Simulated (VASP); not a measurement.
Set up this calculation in VASP 6.6.1, as the native input.

| Property | Result |
| --- | --- |
| Task | single point |
| Functional | PBEsol |
| Potentials or basis | VASP PAW PBE potentials, release 64 (Sn_d) |
| Cutoff | 500 eV |
| k mesh | 7 × 7 × 7 |
| Occupations | gaussian, width 0.1 eV |
| Spin | no spin polarisation |
| Dipole correction | no |
| Further INCAR settings | ALGO = Normal; EDIFF = 1e-06; NBANDS = 21 |

The structure of Sn lies in POSCAR:

```
Sn
1.0
    0.0000000000      3.2703324291      3.2703324291
    3.2703324291      0.0000000000      3.2703324291
    3.2703324291      3.2703324291      0.0000000000
Sn
2
Direct
    0.0000000000      0.0000000000      0.0000000000
    0.2500000000      0.2500000000      0.2500000000
```

This isn't the form of Sn at room conditions, which is tetragonal (white tin).

One way to write it, as run:

INCAR

```
SYSTEM = Sn
PREC     = Accurate       ! precision mode
ENCUT    = 500            ! plane-wave cutoff, eV
EDIFF    = 1E-6           ! SCF threshold, eV
ISMEAR   = 0              ! smearing method
SIGMA    = 0.1            ! smearing width, eV
LREAL    = .FALSE.        ! projectors in reciprocal space
LASPH    = .TRUE.         ! aspherical terms in the spheres
NELM     = 120            ! most SCF steps
ALGO     = Normal         ! electronic algorithm
ISIF     = 2              ! what is computed and relaxed
LWAVE    = .FALSE.        ! write WAVECAR
LCHARG   = .FALSE.        ! write CHGCAR
GGA      = PS             ! functional
NBANDS   = 21             ! bands
GGA_COMPAT= .FALSE.
```

KPOINTS

```
regular mesh
0
G
  7 7 7
  0 0 0
```

Potentials or basis: VASP PAW PBE potentials, release 64 (Sn_d).

Command:

```console
$ cat potpaw_PBE.64/Sn_d/POTCAR > POTCAR
$ mpirun -np 1 vasp_std > vasp.out
```

It gave:

```json
{"Pressure": "-0.1 GPa", "Band gap on the k mesh": "zero (bands 14 and 15 overlap by 0.16 eV)"}
```

Caveat: the PAW data sets were made with another functional, which shifts forces and pressure a little; spin-orbit coupling is left out, which moves the levels of the heavy elements.

It took 24 s on 1 thread of Intel Xeon 8481C, with other jobs on the host, peak memory 0.2 GiB.
